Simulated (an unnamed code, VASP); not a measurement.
**Mn2As in VASP and in the unnamed code**

```xyz
6
Lattice="3.4626 0.0000 0.0000 0.0000 3.4626 0.0000 0.0000 0.0000 6.1764" Properties=species:S:1:pos:R:3 pbc="T T T"
Mn    0.0000    0.0000    0.0000
Mn    1.7313    1.7313    0.0000
Mn    1.7313    0.0000    3.9901
Mn    0.0000    1.7313    2.1863
As    1.7313    0.0000    1.6433
As    0.0000    1.7313    4.5331
```

Alike in both runs: task single point; functional LDA; k mesh 12 × 12 × 6; occupations gaussian, width 0.05 eV; collinear spin.

|  | VASP | unnamed code |
| --- | --- | --- |
| version | VASP 6.6.1 | unnamed code |
| potentials or method | VASP PAW LDA potentials, release 64 (Mn_pv, As) | scalar-relativistic, plane waves, PAW |
| plane-wave cutoff (eV) | 500 | 420 |
| valence electrons in the cell | 62 | 90 |

The unnamed code gave:

- gap on the k mesh at the Fermi level (eV): none
- pressure (GPa): -1.1
- traceless stress, the component that is largest in VASP (GPa): -5.96
- rms of the force components (eV/Å): 0.313
- net moment per atom (μB): 0.36
- size of the moment on the site where the two differ most (μB): 1.35

Which values does VASP return?

gap on the k mesh at the Fermi level (eV): none; pressure (GPa): -1.8; traceless stress, the component that is largest in VASP (GPa): -6.09; rms of the force components (eV/Å): 0.305; net moment per atom (μB): 0.35; size of the moment on the site where the two differ most (μB): 1.30.

LDA's correlation is that of Perdew and Zunger in VASP and of Perdew and Wang (1992) in the unnamed code. Site moments also hang on the region over which each program counts them. Atom by atom the forces differ by 0.019 eV/Å (rms over components). A gap of «none» marks a metal or a gap that the smearing closes. VASP's potentials hold 62 valence electrons a cell and the unnamed code's 90, so a difference there can come from the potentials and not from the codes. The unnamed code's warnings: seeded moment not kept.

How long it took:

- unnamed code: 38 s of wall time on 4 threads of an Intel Xeon Platinum 8259CL (Skylake/Cascade Lake), started by `dft run input.yaml --threads 4 --pin off --max-ram 10240MiB --backend cpu --events-out ev --progress --plain --runs-dir out`.

Each run was timed once on a shared host, so it is rough. A run may also have computed things that aren't shown. The unnamed code was a development build.
